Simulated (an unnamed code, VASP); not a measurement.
Two plane-wave programs on VH

```xyz
2
Lattice="0.0000 1.9263 1.9263 1.9263 0.0000 1.9263 1.9263 1.9263 0.0000" Properties=species:S:1:pos:R:3 pbc="T T T"
V     0.0000    0.0000    0.0000
H     1.9263    1.9263    1.9263
```

Alike in both runs: functional PBEsol; dispersion D3(BJ); k mesh 12 × 12 × 12; occupations fermi-dirac, width 0.1 eV; collinear spin.

The unnamed code relaxed the structure, and its values are those at the end. VASP's run is a single point on that final structure, the one shown.

|  | VASP | unnamed code |
| --- | --- | --- |
| version | VASP 6.6.1 | unnamed code |
| potentials or method | VASP PAW PBE potentials, release 64 (V_sv, H), cutoff 520 eV | plane waves, PAW |
| valence electrons in the cell | 14 | 14 |

|  | VASP | unnamed code | unnamed code less VASP |
| --- | --- | --- | --- |
| pressure (GPa) | 0.1 | 0.0 | -0.11 |
| net moment per atom (μB) | 0.00 | 0.00 | 0.000 |

VASP's potentials were made for PBE, not for PBEsol. The unnamed code's warnings: seeded moment not kept, stress scf threshold loose.
